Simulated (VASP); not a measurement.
# MgS (Imm2) in VASP: single point with PBEsol

Aim: the single point of MgS with PBEsol.

Program: VASP 6.6.1. These are calculated values, not measurements. Logs are shortened: lines on timing, memory, paths and dates and some standing lists are left out, and cuts for length are marked.

**1. The cell of the first run**

Symmetry: Imm2, No. 44, orthorhombic system. Conventional cell: a = 3.917 Å, b = 4.097 Å, c = 5.794 Å, α = 90.00°, β = 90.00°, γ = 90.00°. Mg (site symmetry mm2) has 4 S at 2.44 to 2.51 Å within 3.2 Å. Within 3.2 Å of S (site symmetry mm2) lie 4 Mg at 2.44 to 2.51 Å.

**2. Single point, PBEsol**

Input file INCAR:

```
ALGO     = Normal         # electronic algorithm
EDIFF    = 1E-6           # SCF threshold, eV
ENCUT    = 600            # plane-wave cutoff, eV
GGA      = PS             # functional
GGA_COMPAT= False        
ISIF     = 2              # what is computed and relaxed
ISMEAR   = 0              # smearing method
LASPH    = True           # aspherical terms in the spheres
LCHARG   = True           # write CHGCAR
LELF     = True           # ELF
LREAL    = False          # projectors in reciprocal space
LVHAR    = True         
LWAVE    = False          # write WAVECAR
NBANDS   = 16             # bands
NELM     = 120            # most SCF steps
PREC     = Accurate       # precision mode
SIGMA    = 0.1            # smearing width, eV
```

Input file KPOINTS:

```
k-points
0
Gamma
  4 4 6
```

Input file POSCAR:

```
MgS
1.0
    4.0971219928      0.0000000000      0.0000000000
    0.0000000000      5.7942055550      0.0000000000
    0.0000000000      0.0000000000      3.9173384956
Mg S
2 2
Direct
    0.0000000000      0.0000000000      0.0000000000
    0.5000000000      0.5000000000      0.4999970000
    0.5000000000      0.2500000000      0.0000000000
    0.0000000000      0.7500000000      0.4999970000
```

Potentials or basis: VASP PAW PBE potentials, release 64 (Mg, S).

Launch:

```sh
> cat potpaw_PBE.64/Mg/POTCAR potpaw_PBE.64/S/POTCAR > POTCAR
> mpirun -np 1 vasp_std > vasp.out
```

OUTCAR:

```text
EDIFF = 1E-6
   ENCUT = 600
   GGA = PS
   ISIF = 2
   ISMEAR = 0
   LASPH = True
   LREAL = False
   NELM = 120
   PREC = Accurate

 ion  position               nearest neighbor table
   1  0.000  0.000  0.000-   4 2.44   4 2.44   3 2.51   3 2.51
   2  0.500  0.500  0.500-   3 2.44   3 2.44   4 2.51   4 2.51
   3  0.500  0.250  0.000-   2 2.44   2 2.44   1 2.51   1 2.51
   4  0.000  0.750  0.500-   1 2.44   1 2.44   2 2.51   2 2.51

  LATTYP: Found a simple orthorhombic cell.
 ALAT       =     3.9173384956
 B/A-ratio  =     1.0458942972
 C/A-ratio  =     1.4791179168

  Lattice vectors:

 A1 = (   0.0000000000,   0.0000000000,   3.9173384956)
 A2 = (   4.0971219928,   0.0000000000,   0.0000000000)
 A3 = (   0.0000000000,   5.7942055550,   0.0000000000)

Analysis of symmetry for initial positions (statically):
=====================================================================
 Subroutine PRICEL returns following result:

  LATTYP: Found a body centered orthorhombic cell.
 ALAT       =     3.9173384956
 B/A-ratio  =     1.0458942972
 C/A-ratio  =     1.4791179168

  Lattice vectors:

 A1 = (  -2.0485609964,  -2.8971027775,  -1.9586574958)
 A2 = (   2.0485609964,  -2.8971027775,   1.9586574958)
 A3 = (  -2.0485609964,   2.8971027775,   1.9586809998)

   2 primitive cells build up your supercell.

 Routine SETGRP: Setting up the symmetry group for a
 simple orthorhombic supercell.

 Subroutine GETGRP returns: Found  4 space group operations
 (whereof  4 operations were pure point group operations)
 out of a pool of  8 trial point group operations.

The static configuration has the point symmetry C_2v.

Analysis of symmetry for dynamics (positions and initial velocities):
=====================================================================
 Subroutine PRICEL returns following result:

  LATTYP: Found a body centered orthorhombic cell.
 ALAT       =     3.9173384956
 B/A-ratio  =     1.0458942972
 C/A-ratio  =     1.4791179168

  Lattice vectors:

 A1 = (  -2.0485609964,  -2.8971027775,  -1.9586574958)
 A2 = (   2.0485609964,  -2.8971027775,   1.9586574958)
 A3 = (  -2.0485609964,   2.8971027775,   1.9586809998)

   2 primitive cells build up your supercell.

 Routine SETGRP: Setting up the symmetry group for a
 simple orthorhombic supercell.

 Subroutine GETGRP returns: Found  4 space group operations
 (whereof  4 operations were pure point group operations)
 out of a pool of  8 trial point group operations.

The dynamic configuration has the point symmetry C_2v.

 Subroutine INISYM returns: Found  4 space group operations
 (whereof  4 operations are pure point group operations),
 and found     2 'primitive' translations

----------------------------------------------------------------------------------------

                                     Primitive cell

  volume of cell :      46.4980

  direct lattice vectors                    reciprocal lattice vectors
    -2.048560996 -2.897102777 -1.958657496    -0.244073767 -0.172586214  0.000000000
     2.048560996 -2.897102778  1.958657496     0.000001464 -0.172586214  0.255275361
    -2.048560996  2.897102778  1.958681000    -0.244072303  0.000000000  0.255275361

  length of vectors
     4.052918189  4.052918189  4.052929548     0.298928094  0.308142031  0.353180972

  position of ions in fractional coordinates (direct lattice)
     0.000000000  0.000000000  0.000000000
     0.250000000  0.749997000  0.499997000

  ion indices of the primitive-cell ions
   primitive index   ion index
                 1           1
                 2           4

----------------------------------------------------------------------------------------

 KPOINTS: k-points

Automatic generation of k-mesh.
 Grid dimensions read from file:
 generate k-points for:    4    4    6

 Generating k-lattice:

  Cartesian coordinates                     Fractional coordinates (reciprocal lattice)
     0.061018442  0.000000000  0.000000000     0.250000000  0.000000000  0.000000000
     0.000000000  0.043146554  0.000000000     0.000000000  0.250000000  0.000000000
     0.000000000  0.000000000  0.042545894     0.000000000  0.000000000  0.166666667

  Length of vectors
     0.061018442  0.043146554  0.042545894

  Shift w.r.t. Gamma in fractional coordinates (k-lattice)
     0.000000000  0.000000000  0.000000000

 Subroutine IBZKPT returns following result:
 ===========================================

 Found     36 irreducible k-points:

 Following reciprocal coordinates:
            Coordinates               Weight
  0.000000  0.000000  0.000000      1.000000
  0.250000  0.000000  0.000000      2.000000
  0.500000  0.000000  0.000000      1.000000
  0.000000  0.250000  0.000000      2.000000
  0.250000  0.250000  0.000000      4.000000
  0.500000  0.250000  0.000000      2.000000
[... 16 lines left out ...]
  0.250000  0.250000  0.333333      8.000000
  0.500000  0.250000  0.333333      4.000000
 [... further k-points ...]
   k-points           NKPTS =     36   k-points in BZ     NKDIM =     36   number of bands    NBANDS=     16
   number of dos      NEDOS =    301   number of ions     NIONS =      4
   total plane-waves  NPLWV =  55296
   dimension x,y,z NGX =    36 NGY =   48 NGZ =   32
   dimension x,y,z NGXF=    72 NGYF=   96 NGZF=   64
   ions per type =               2   2
   NGX,Y,Z   is equivalent  to a cutoff of  14.61, 13.77, 13.58 a.u.
   NGXF,Y,Z  is equivalent  to a cutoff of  29.21, 27.54, 27.16 a.u.
 SYSTEM =  unknown system
   PREC   = accura    normal or accurate (medium, high low for compatibility)
   ISTART =      0    job   : 0-new  1-cont  2-samecut
   ICHARG =      2    charge: 1-file 2-atom 10-const
   ISPIN  =      1    spin polarized calculation?
   LNONCOLLINEAR =      F non collinear calculations
   LSORBIT =      F    spin-orbit coupling
   LASPH  =      T    aspherical Exc in radial PAW
   ENCUT  =  600.0 eV  44.10 Ry    6.64 a.u.   8.18 11.57  7.82*2*pi/ulx,y,z
   NELM   =    120;   NELMIN=  2; NELMDL= -5     # of ELM steps
   EDIFF  = 0.1E-05   stopping-criterion for ELM
   LREAL  =      F    real-space projection
   EDIFFG = 0.1E-04   stopping-criterion for IOM
   NSW    =      0    number of steps for IOM
   IBRION =     -1    ionic relax: 0-MD 1-quasi-New 2-CG
   NFREE  =      0    steps in history (QN), initial steepest desc. (CG)
   ISIF   =      2    stress and relaxation
   ISYM   =      2    0-nonsym 1-usesym 2-fastsym
   POTIM  = 0.5000    time-step for ionic-motion
   TEBEG  =    0.0;   TEEND  =   0.0 temperature during run
   PSTRESS=    0.0 pullay stress
   NELECT =      16.0000    total number of electrons
   NUPDOWN=      -1.0000    fix difference up-down
   EMIN   =  10.00;   EMAX   =-10.00  energy-range for DOS
   EFERMI =   0.00;   METHOD = LEGACY
   ISMEAR =     0;   SIGMA  =   0.10  broadening in eV -4-tet -1-fermi 0-gaus
   EFERMI_NEDOS =   21; number of points for ismear=-14 and -15
   IALGO  =     38    algorithm
   IMIX   =      4    mixing-type and parameters
     AMIX     =   0.40;   BMIX     =  1.00
     AMIX_MAG =   1.60;   BMIX_MAG =  1.00
  volume/ion in A,a.u.               =      23.25       156.89
  Fermi-wavevector in a.u.,A,eV,Ry     =   0.910528  1.720649 11.280074  0.829062
  Thomas-Fermi vector in A             =   2.034701
   LORBIT       =      0    0 simple, 1 ext, 2 COOP (PROOUT), +10 PAW based schemes
   GGA     = PS    functional components
   LHFCALC =     F    Hartree Fock is set to
   AEXX    =    0.0000 exact exchange contribution
   IVDW    =     0    specifies the selected vdW correction
   LEPSILON=     F    determine dielectric tensor
   LRPA    =     F    only Hartree local field effects (RPA)
 non-spin polarized calculation
 Gauss-broadening in eV      SIGMA  =   0.10
  energy-cutoff  :      600.00
  volume of cell :       93.00
 maximum number of plane-waves:      3120
 NGX is ok and might be reduce to    36

 number of electron      16.0000000 magnetization

 Free energy of the ion-electron system (eV)
  ---------------------------------------------------
  ext. energy  EPLUGINS =         0.00000000
  ---------------------------------------------------
  free energy    TOTEN  =       -17.78604956 eV

  energy without entropy =      -17.78604956  energy(sigma->0) =      -17.78604956

 E-fermi :   1.3617     XC(G=0):  -8.4820

 val. band max:        0.9553023959   @ k =   0.0000   0.0000   0.0000
 cond. band min:       4.0129761325   @ k =   0.0000   0.0000   0.0000
 fundamental gap:      3.0576737366
 Fermi energy:         1.3616950947

 k-point     1 :       0.0000    0.0000    0.0000
  band No.  band energies     occupation
      1     -10.3358      2.00000
      2      -9.4924      2.00000
      3      -1.9988      2.00000
      4      -0.2384      2.00000
      5       0.0569      2.00000
      6       0.8049      2.00000
[... 8 lines left out ...]
     15      11.3930      0.00000
     16      11.4718      0.00000

 k-point     2 :       0.2500    0.0000    0.0000
  band No.  band energies     occupation
      1     -10.1345      2.00000
      2      -9.5137      2.00000
      3      -1.6792      2.00000
      4      -1.0233      2.00000
      5      -0.4631      2.00000
      6       0.2490      2.00000
[... 8 lines left out ...]
     15      10.0583      0.00000
     16      10.5349      0.00000

 k-point     3 :       0.5000    0.0000    0.0000
  band No.  band energies     occupation
      1      -9.7307      2.00000
      2      -9.7307      2.00000
      3      -1.5409      2.00000
      4      -1.5409      2.00000
      5      -0.6094      2.00000
      6      -0.6094      2.00000
[... 8 lines left out ...]
     15       9.7615      0.00000
     16       9.7615      0.00000
[... 362 lines left out ...]
 k-point    23 :       0.2500    0.2500    0.3333
  band No.  band energies     occupation
      1      -9.7426      2.00000
      2      -9.5041      2.00000
      3      -1.6004      2.00000
      4      -1.4296      2.00000
      5      -0.9467      2.00000
      6      -0.0729      2.00000
[... 8 lines left out ...]
     15       9.9401      0.00000
     16      10.0948      0.00000

 k-point    24 :       0.5000    0.2500    0.3333
  band No.  band energies     occupation
      1      -9.5204      2.00000
      2      -9.5204      2.00000
      3      -1.6605      2.00000
      4      -1.6605      2.00000
      5      -0.6716      2.00000
      6      -0.6716      2.00000
[... 8 lines left out ...]
     15      10.9212      0.00000
     16      10.9212      0.00000

 [... further k-points ...]
[... 5 lines left out ...]
  --------------------------------------------------------------------------------------
  -------------------------------------------------------------------------------------
  Total       -2.0352542     -1.1590123      0.4100045      0.0000000      0.0000000      0.0000000
  in kB      -35.0643142    -19.9680076      7.0637498      0.0000000      0.0000000      0.0000000
  external PRESSURE =     -15.9895240 kB  Pullay stress =       0.0000000 kB

 VOLUME and BASIS-vectors are now :
 -----------------------------------------------------------------------------
  energy-cutoff  :      600.00
  volume of cell :       93.00
      direct lattice vectors                 reciprocal lattice vectors
     4.097121993  0.000000000  0.000000000     0.244073767  0.000000000  0.000000000
     0.000000000  5.794205555  0.000000000     0.000000000  0.172586214  0.000000000
     0.000000000  0.000000000  3.917338496     0.000000000  0.000000000  0.255275361

 POSITION                                       TOTAL-FORCE (eV/Angst)
 -----------------------------------------------------------------------------------
      0.00000      0.00000      0.00000        -0.000000      0.237584     -0.000000
      2.04856      2.89710      1.95866        -0.000000      0.237584     -0.000000
      2.04856      1.44855      0.00000         0.000000     -0.237584     -0.000000
      0.00000      4.34565      1.95866        -0.000000     -0.237584      0.000000
 -----------------------------------------------------------------------------------
    total drift:                                0.000000     -0.000702      0.006588

  FREE ENERGIE OF THE ION-ELECTRON SYSTEM (eV)
  ---------------------------------------------------
  free  energy   TOTEN  =       -17.7860495573 eV

  energy  without entropy=      -17.7860495573  energy(sigma->0) =      -17.78604956
```

It took 82 s on 1 thread of Intel Xeon (Emerald Rapids), shared host; peak memory 0.25 GiB.

Results:

| Quantity | Value |
| --- | --- |
| Free energy | -17.7860 eV |
| Pressure | -1.6 GPa |
| Largest force | 0.238 eV/Å |
| Band gap on the k mesh | 3.06 eV |

Forces on the atoms (eV/Å):
```
Mg   0.000  0.238  0.000
Mg   0.000  0.238  0.000
S    0.000 -0.238  0.000
S    0.000 -0.238  0.000
```

Levels at points of the mesh, in eV from the valence-band top:
```csv
k point,band 6,band 7,band 8,band 9,band 10,band 11
"(0.00, 0.00, 0.00)",-0.15,-0.15,0.00,3.06,3.64,5.55
"(0.50, 0.00, 0.00)",-1.56,-0.30,-0.30,6.31,6.31,6.53
"(0.00, 0.50, 0.00)",-0.73,-0.49,-0.49,4.79,4.79,6.36
"(0.50, 0.50, 0.00)",-0.45,-0.29,-0.29,4.87,4.87,7.27
"(0.00, 0.00, 0.50)",-1.49,-0.45,-0.45,6.05,6.05,6.43
"(0.50, 0.00, 0.50)",-1.15,-1.15,-1.15,3.61,3.61,5.36
"(0.00, 0.50, 0.50)",-0.52,-0.43,-0.43,4.72,4.72,7.25
"(0.50, 0.50, 0.50)",-1.89,-1.42,-1.42,5.18,5.18,7.55
```

Caveat: the PAW data sets were made with another functional, which shifts forces and pressure a little.
